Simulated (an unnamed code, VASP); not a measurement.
## Si8Ni6Pt in VASP and in the unnamed code

Contents of INCAR:

```
ALGO = Normal
EDIFF = 1E-6
ENCUT = 520
GGA_COMPAT = False
ISIF = 2
ISMEAR = 1
LASPH = True
LCHARG = True
LELF = True
LREAL = False
LVHAR = True
LWAVE = False
NBANDS = 64
NELM = 120
PREC = Accurate
SIGMA = 0.1
```

KPOINTS

```
k-points
0
Gamma
  4 4 4
```

The input POSCAR:

```
Si8Ni6Pt
1.0
    0.0000000000      3.3970617500      5.5985038700
    5.1384089300      0.0000000000      5.5985038700
    5.1384089300      3.3970617500      0.0000000000
Si Pt Ni
8 1 6
Direct
    0.2901801800      0.3353014800      0.4578132700
    0.7936235200      0.8318529600      0.9604018000
    0.0357294600      0.1383204400      0.2146199500
    0.7789430400      0.6766870400      0.4713194300
    0.2380532400      0.6823422700      0.5769010100
    0.6733106800      0.2468624900      0.0125074400
    0.3260309900      0.7345035600      0.9242004200
    0.7340981700      0.3139426100      0.5162656100
    0.2611901300      0.3442341800     -0.0110600000
    0.7468385300      1.0033331100      0.5035492400
    0.3407474400     -0.0176691500      0.5009648000
    0.7492689000      0.5735988100      0.9095683400
    0.0433339700      0.8069731400      0.2070863900
    0.4753815600      0.7710193900      0.2172596400
    1.0329445000      0.2132787400      0.7750754000
```

Input for the unnamed code:

```yaml
crystal:
  lattice:
    - [0.0, 3.39706175, 5.59850387]
    - [5.13840893, 0.0, 5.59850387]
    - [5.13840893, 3.39706175, 0.0]
  atoms:
    - { symbol: Si, position: [0.29018018, 0.33530148, 0.45781327] }
    - { symbol: Si, position: [0.79362352, 0.83185296, 0.9604018] }
    - { symbol: Si, position: [0.03572946, 0.13832044, 0.21461995] }
    - { symbol: Si, position: [0.77894304, 0.67668704, 0.47131943] }
    - { symbol: Si, position: [0.23805324, 0.68234227, 0.57690101] }
    - { symbol: Si, position: [0.67331068, 0.24686249, 0.01250744] }
    - { symbol: Si, position: [0.32603099, 0.73450356, 0.92420042] }
    - { symbol: Si, position: [0.73409817, 0.31394261, 0.51626561] }
    - { symbol: Pt, position: [0.26119013, 0.34423418, -0.01106] }
    - { symbol: Ni, position: [0.74683853, 1.00333311, 0.50354924] }
    - { symbol: Ni, position: [0.34074744, -0.01766915, 0.5009648] }
    - { symbol: Ni, position: [0.7492689, 0.57359881, 0.90956834] }
    - { symbol: Ni, position: [0.04333397, 0.80697314, 0.20708639] }
    - { symbol: Ni, position: [0.47538156, 0.77101939, 0.21725964] }
    - { symbol: Ni, position: [1.0329445, 0.21327874, 0.7750754] }
basis:
  ecutwfc: 420
  xc_grid: 2
hamiltonian:
  xc: lda
  pseudopotentials: { kind: paw, paw: { folder: soft_1 } }
kpoints:
  mp_grid: { grid: [4, 4, 4] }
scf:
  occupations: { method: methfessel_paxton, width: 0.1 }
  max_iter: 190
output:
  forces: true
  eigenvalues: true
checkpoint:
  write: "../q0.top.lda.run"
  compress: false
  write_wavefunctions: false
  write_every: 100000
```

Alike in both runs: task single point; functional LDA; k mesh 4 × 4 × 4; occupations methfessel-paxton of order 1, width 0.1 eV; no spin polarisation.

|  | VASP | unnamed code |
| --- | --- | --- |
| version | VASP 6.6.1 | unnamed code |
| potentials or method | VASP PAW LDA potentials, release 64 (Si, Pt, Ni) | plane-wave PAW DFT |
| plane-wave cutoff (eV) | 520 | 420 |
| valence electrons in the cell | 102 | 158 |

VASP gave:

* rms of the force components (eV/Å): 0.106

Problem. Which values does the unnamed code return?

Solution. rms of the force components (eV/Å): 0.114.

The unnamed code warns that its potentials were made for another functional, while VASP's fit it. LDA's correlation is that of Perdew and Zunger in VASP and of Perdew and Wang (1992) in the unnamed code. Atom by atom the forces differ by 0.015 eV/Å (rms over components). VASP's potentials hold 102 valence electrons a cell and the unnamed code's 158, so a difference there can come from the potentials and not from the codes.

Spin-orbit coupling is off throughout.

Run times:

|  | VASP | unnamed code |
| --- | --- | --- |
| wall time | not given | 11 s |
| run on | 1 core | 2 threads |
| processor | virtual AMD Turin | AMD EPYC 7R13 (Zen 3) |
| GPUs | none | 1 NVIDIA H100 GPU |
| launch command | `mpirun -np 1 vasp_std > vasp.out` | not recorded |

Each run was timed once on a host shared with other jobs, which can slow it. A run may also have computed things that aren't shown. The unnamed code was a development build. These times show the scale of the cost.
